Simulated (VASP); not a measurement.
# CrO2 (P6_3/mmc) in VASP: single point with PBEsol

Aim: the single point of CrO2 with PBEsol.

Everything below comes from runs of VASP 6.6.1. Logs are shortened: lines on timing, memory, paths and dates and some standing lists are left out, and cuts for length are marked.

## (1) The cell of the first run

The structure is hexagonal, space group P6_3/mmc (No. 194). The conventional cell has a = 2.588 Å, b = 2.588 Å, c = 10.962 Å, α = 90.00°, β = 90.00°, γ = 120.00°. Within 2.6 Å of Cr (site symmetry -6m2) lie 6 O at 1.88 Å and 6 Cr at 2.59 Å. Within 2.6 Å of O (site symmetry 3m) lie 3 Cr at 1.88 Å and 7 O at 2.30 to 2.59 Å.

## (2) Single point, PBEsol

INCAR

```
SYSTEM = CrO2
PREC     = Accurate       ! precision mode
ENCUT    = 600            ! plane-wave cutoff, eV
EDIFF    = 1E-6           ! SCF threshold, eV
ISMEAR   = -1             ! smearing method
SIGMA    = 0.01           ! smearing width, eV
LREAL    = .FALSE.        ! projectors in reciprocal space
LASPH    = .TRUE.         ! aspherical terms in the spheres
NELM     = 120            ! most SCF steps
ALGO     = Normal         ! electronic algorithm
ISIF     = 2              ! what is computed and relaxed
LWAVE    = .FALSE.        ! write WAVECAR
LCHARG   = .FALSE.        ! write CHGCAR
GGA      = PS             ! functional
NBANDS   = 33             ! bands
GGA_COMPAT= .FALSE.
```

KPOINTS

```
Automatic mesh
0
G
  27 27 6
  0 0 0
```

POSCAR

```
CrO2
1.0
    2.5875545350      0.0000000000      0.0000000000
   -1.2937772675      2.2408879610      0.0000000000
    0.0000000000      0.0000000000     10.9624474644
Cr O
2 4
Direct
    0.6666666667      0.3333333333      0.2500000000
    0.3333333333      0.6666666667      0.7500000000
    0.6666666667      0.3333333333      0.6452127640
    0.3333333333      0.6666666667      0.3547872360
    0.6666666667      0.3333333333      0.8547872360
    0.3333333333      0.6666666667      0.1452127640
```

Potentials or basis: VASP PAW PBE potentials, release 64 (Cr_pv, O).

Launch:

```console
> cat potpaw_PBE.64/Cr_pv/POTCAR potpaw_PBE.64/O/POTCAR > POTCAR
> mpirun -np 1 vasp_std > vasp.out
```

OUTCAR:

```text
SYSTEM = CrO2
   PREC = Accurate
   ENCUT = 600
   EDIFF = 1E-6
   ISMEAR = -1
   LREAL = .FALSE.
   LASPH = .TRUE.
   NELM = 120
   ISIF = 2
   GGA = PS

 ion  position               nearest neighbor table
   1  0.667  0.333  0.250-   4 1.88   6 1.88   4 1.88   6 1.88   4 1.88   6 1.88
   2  0.333  0.667  0.750-   3 1.88   5 1.88   3 1.88   5 1.88   3 1.88   5 1.88
   3  0.667  0.333  0.645-   2 1.88   2 1.88   2 1.88
   4  0.333  0.667  0.355-   1 1.88   1 1.88   1 1.88
   5  0.667  0.333  0.855-   2 1.88   2 1.88   2 1.88
   6  0.333  0.667  0.145-   1 1.88   1 1.88   1 1.88

  LATTYP: Found a hexagonal cell.
 ALAT       =     2.5875545350
 C/A-ratio  =     4.2366053801

  Lattice vectors:

 A1 = (   2.5875545350,   0.0000000000,   0.0000000000)
 A2 = (  -1.2937772675,   2.2408879610,   0.0000000000)
 A3 = (   0.0000000000,   0.0000000000,  10.9624474644)

Analysis of symmetry for initial positions (statically):
=====================================================================
 Subroutine PRICEL returns:
 Original cell was already a primitive cell.

 Routine SETGRP: Setting up the symmetry group for a
 hexagonal supercell.

 Subroutine GETGRP returns: Found 24 space group operations
 (whereof 12 operations were pure point group operations)
 out of a pool of 24 trial point group operations.

The static configuration has the point symmetry D_3d.
 The point group associated with its full space group is D_6h.

Analysis of symmetry for dynamics (positions and initial velocities):
=====================================================================
 Subroutine PRICEL returns:
 Original cell was already a primitive cell.

 Routine SETGRP: Setting up the symmetry group for a
 hexagonal supercell.

 Subroutine GETGRP returns: Found 24 space group operations
 (whereof 12 operations were pure point group operations)
 out of a pool of 24 trial point group operations.

The dynamic configuration has the point symmetry D_3d.
 The point group associated with its full space group is D_6h.

 Subroutine INISYM returns: Found 24 space group operations
 (whereof 12 operations are pure point group operations),
 and found     1 'primitive' translations

----------------------------------------------------------------------------------------

                                     Primitive cell

  volume of cell :      63.5649

  direct lattice vectors                    reciprocal lattice vectors
     2.587554535  0.000000000  0.000000000     0.386465285  0.223125836  0.000000000
    -1.293777268  2.240887961  0.000000000     0.000000000  0.446251672  0.000000000
     0.000000000  0.000000000 10.962447464     0.000000000  0.000000000  0.091220506

  length of vectors
     2.587554535  2.587554535 10.962447464     0.446251672  0.446251672  0.091220506

  position of ions in fractional coordinates (direct lattice)
     0.666666667  0.333333333  0.250000000
     0.333333333  0.666666667  0.750000000
     0.666666667  0.333333333  0.645212764
     0.333333333  0.666666667  0.354787236
     0.666666667  0.333333333  0.854787236
     0.333333333  0.666666667  0.145212764

  ion indices of the primitive-cell ions
   primitive index   ion index
                 1           1
                 2           2
                 3           3
                 4           4
                 5           5
                 6           6

----------------------------------------------------------------------------------------

 KPOINTS: Automatic mesh

Automatic generation of k-mesh.
 Grid dimensions read from file:
 generate k-points for:   27   27    6

 Generating k-lattice:

  Cartesian coordinates                     Fractional coordinates (reciprocal lattice)
     0.014313529  0.008263920  0.000000000     0.037037037  0.000000000  0.000000000
     0.000000000  0.016527840  0.000000000     0.000000000  0.037037037  0.000000000
     0.000000000  0.000000000  0.015203418     0.000000000  0.000000000  0.166666667

  Length of vectors
     0.016527840  0.016527840  0.015203418

  Shift w.r.t. Gamma in fractional coordinates (k-lattice)
     0.000000000  0.000000000  0.000000000

 Subroutine IBZKPT returns following result:
 ===========================================

 Found    300 irreducible k-points:

 Following reciprocal coordinates:
            Coordinates               Weight
  0.000000  0.000000  0.000000      1.000000
  0.037037  0.000000  0.000000      6.000000
  0.074074  0.000000  0.000000      6.000000
  0.111111  0.000000  0.000000      6.000000
  0.148148  0.000000  0.000000      6.000000
  0.185185  0.000000  0.000000      6.000000
[... 16 lines left out ...]
  0.333333  0.037037  0.000000     12.000000
  0.370370  0.037037  0.000000     12.000000
 [... further k-points ...]
   k-points           NKPTS =    300   k-points in BZ     NKDIM =    300   number of bands    NBANDS=     33
   number of dos      NEDOS =    301   number of ions     NIONS =      6
   total plane-waves  NPLWV =  51840
   dimension x,y,z NGX =    24 NGY =   24 NGZ =   90
   dimension x,y,z NGXF=    48 NGYF=   48 NGZF=  180
   ions per type =               2   4
   NGX,Y,Z   is equivalent  to a cutoff of  15.42, 15.42, 13.65 a.u.
   NGXF,Y,Z  is equivalent  to a cutoff of  30.84, 30.84, 27.30 a.u.
 SYSTEM =  CrO2
   PREC   = accura    normal or accurate (medium, high low for compatibility)
   ISTART =      0    job   : 0-new  1-cont  2-samecut
   ICHARG =      2    charge: 1-file 2-atom 10-const
   ISPIN  =      1    spin polarized calculation?
   LNONCOLLINEAR =      F non collinear calculations
   LSORBIT =      F    spin-orbit coupling
   LASPH  =      T    aspherical Exc in radial PAW
   ENCUT  =  600.0 eV  44.10 Ry    6.64 a.u.   5.17  5.17 21.89*2*pi/ulx,y,z
   NELM   =    120;   NELMIN=  2; NELMDL= -5     # of ELM steps
   EDIFF  = 0.1E-05   stopping-criterion for ELM
   LREAL  =      F    real-space projection
   EDIFFG = 0.1E-04   stopping-criterion for IOM
   NSW    =      0    number of steps for IOM
   IBRION =     -1    ionic relax: 0-MD 1-quasi-New 2-CG
   NFREE  =      0    steps in history (QN), initial steepest desc. (CG)
   ISIF   =      2    stress and relaxation
   ISYM   =      2    0-nonsym 1-usesym 2-fastsym
   POTIM  = 0.5000    time-step for ionic-motion
   TEBEG  =    0.0;   TEEND  =   0.0 temperature during run
   PSTRESS=    0.0 pullay stress
   NELECT =      48.0000    total number of electrons
   NUPDOWN=      -1.0000    fix difference up-down
   EMIN   =  10.00;   EMAX   =-10.00  energy-range for DOS
   EFERMI =   0.00;   METHOD = LEGACY
   ISMEAR =    -1;   SIGMA  =   0.01  broadening in eV -4-tet -1-fermi 0-gaus
   EFERMI_NEDOS =   21; number of points for ismear=-14 and -15
   IALGO  =     38    algorithm
   IMIX   =      4    mixing-type and parameters
     AMIX     =   0.40;   BMIX     =  1.00
     AMIX_MAG =   1.60;   BMIX_MAG =  1.00
  volume/ion in A,a.u.               =      10.59        71.49
  Fermi-wavevector in a.u.,A,eV,Ry     =   1.490789  2.817183 30.238294  2.222452
  Thomas-Fermi vector in A             =   2.603526
   LORBIT       =      0    0 simple, 1 ext, 2 COOP (PROOUT), +10 PAW based schemes
   GGA     = PS    functional components
   LHFCALC =     F    Hartree Fock is set to
   AEXX    =    0.0000 exact exchange contribution
   IVDW    =     0    specifies the selected vdW correction
   LEPSILON=     F    determine dielectric tensor
   LRPA    =     F    only Hartree local field effects (RPA)
 non-spin polarized calculation
  energy-cutoff  :      600.00
  volume of cell :       63.56
 maximum number of plane-waves:      2144
 NGX is ok and might be reduce to    24
   NGX = 11   NGY = 11   NGZ = 43

 number of electron      48.0000002 magnetization

 Free energy of the ion-electron system (eV)
  ---------------------------------------------------
  ext. energy  EPLUGINS =         0.00000000
  ---------------------------------------------------
  free energy    TOTEN  =       -52.27126048 eV

  energy without entropy =      -52.27126048  energy(sigma->0) =      -52.27126048

 E-fermi :   4.4085     XC(G=0): -11.0011

 val. band max:        4.2696827876   @ k =   0.0000   0.0000   0.0000
 cond. band min:       4.5749437229   @ k =   0.3333   0.3333   0.5000
 fundamental gap:      0.3052609353
 Fermi energy:         4.4084893209

 k-point     1 :       0.0000    0.0000    0.0000
  band No.  band energies     occupation
      1     -40.1430      2.00000
      2     -40.1430      2.00000
      3     -39.8678      2.00000
      4     -39.8678      2.00000
      5     -39.8678      2.00000
      6     -39.8678      2.00000
[... 25 lines left out ...]
     32       5.8672      0.00000
     33       9.8803      0.00000

 k-point     2 :       0.0370    0.0000    0.0000
  band No.  band energies     occupation
      1     -40.1409      2.00000
      2     -40.1409      2.00000
      3     -39.8776      2.00000
      4     -39.8776      2.00000
      5     -39.8699      2.00000
      6     -39.8699      2.00000
[... 25 lines left out ...]
     32       5.8971      0.00000
     33       9.8843      0.00000

 k-point     3 :       0.0741    0.0000    0.0000
  band No.  band energies     occupation
      1     -40.1349      2.00000
      2     -40.1349      2.00000
      3     -39.9063      2.00000
      4     -39.9063      2.00000
      5     -39.8759      2.00000
      6     -39.8759      2.00000
[... 25 lines left out ...]
     32       5.9826      0.00000
     33       9.8820      0.00000

 k-point     4 :       0.1111    0.0000    0.0000
  band No.  band energies     occupation
      1     -40.1252      2.00000
      2     -40.1252      2.00000
      3     -39.9522      2.00000
      4     -39.9522      2.00000
      5     -39.8856      2.00000
      6     -39.8856      2.00000
[... 673 lines left out ...]
     32       7.0667      0.00000
     33       9.8869      0.00000

 k-point    23 :       0.3333    0.0370    0.0000
  band No.  band energies     occupation
      1     -40.4265      2.00000
      2     -40.4265      2.00000
      3     -40.0202      2.00000
      4     -40.0202      2.00000
      5     -39.9936      2.00000
      6     -39.9936      2.00000
[... 25 lines left out ...]
     32       7.1896      0.00000
     33       9.8870      0.00000

 k-point    24 :       0.3704    0.0370    0.0000
  band No.  band energies     occupation
      1     -40.4828      2.00000
      2     -40.4828      2.00000
      3     -40.0073      2.00000
      4     -40.0073      2.00000
      5     -40.0066      2.00000
      6     -40.0066      2.00000
[... 25 lines left out ...]
     32       7.2854      0.00000
     33       9.8870      0.00000

 [... further k-points ...]

------------------------ aborting loop because EDIFF is reached ----------------------------------------

  FORCE on cell =-STRESS in cart. coord.  units (eV):
  Direction    XX          YY          ZZ          XY          YZ          ZX
  --------------------------------------------------------------------------------------
  -------------------------------------------------------------------------------------
  Total        0.3607825      0.3607825      0.3996647      0.0000000      0.0000000     -0.0000000
  in kB        9.0936640      9.0936640     10.0737054      0.0000000      0.0000000     -0.0000000
  external PRESSURE =       9.4203445 kB  Pullay stress =       0.0000000 kB

 VOLUME and BASIS-vectors are now :
 -----------------------------------------------------------------------------
  energy-cutoff  :      600.00
  volume of cell :       63.56
      direct lattice vectors                 reciprocal lattice vectors
     2.587554535  0.000000000  0.000000000     0.386465285  0.223125836  0.000000000
    -1.293777268  2.240887961  0.000000000     0.000000000  0.446251672  0.000000000
     0.000000000  0.000000000 10.962447464     0.000000000  0.000000000  0.091220506

 POSITION                                       TOTAL-FORCE (eV/Angst)
 -----------------------------------------------------------------------------------
      1.29378      0.74696      2.74061         0.000000     -0.000000     -0.000000
     -0.00000      1.49393      8.22184        -0.000000     -0.000000     -0.000000
      1.29378      0.74696      7.07311        -0.000000      0.000000     -0.116206
     -0.00000      1.49393      3.88934         0.000000     -0.000000      0.116206
      1.29378      0.74696      9.37056        -0.000000     -0.000000      0.116206
     -0.00000      1.49393      1.59189         0.000000      0.000000     -0.116206
 -----------------------------------------------------------------------------------
    total drift:                               -0.000000      0.000000     -0.000000

  FREE ENERGIE OF THE ION-ELECTRON SYSTEM (eV)
  ---------------------------------------------------
  free  energy   TOTEN  =       -52.2712604753 eV

  energy  without entropy=      -52.2712604751  energy(sigma->0) =      -52.27126048
```

Wall time 25 min (1 thread of Intel Xeon Platinum 8259CL at 2.50GHz (Skylake/Cascade Lake), shared host); peak memory 0.66 GiB.

What came out:

- Free energy: -52.2713 eV
- Pressure: 0.9 GPa
- Largest force: 0.116 eV/Å
- Band gap on the k mesh: 0.31 eV (least direct gap 1.57 eV)

Forces on the atoms (eV/Å):
```
Cr   0.000  0.000  0.000
Cr   0.000  0.000  0.000
O    0.000  0.000 -0.116
O    0.000  0.000  0.116
O    0.000  0.000  0.116
O    0.000  0.000 -0.116
```

Caveat: the PAW data sets were made with another functional, which shifts forces and pressure a little; the run has no spin polarisation.
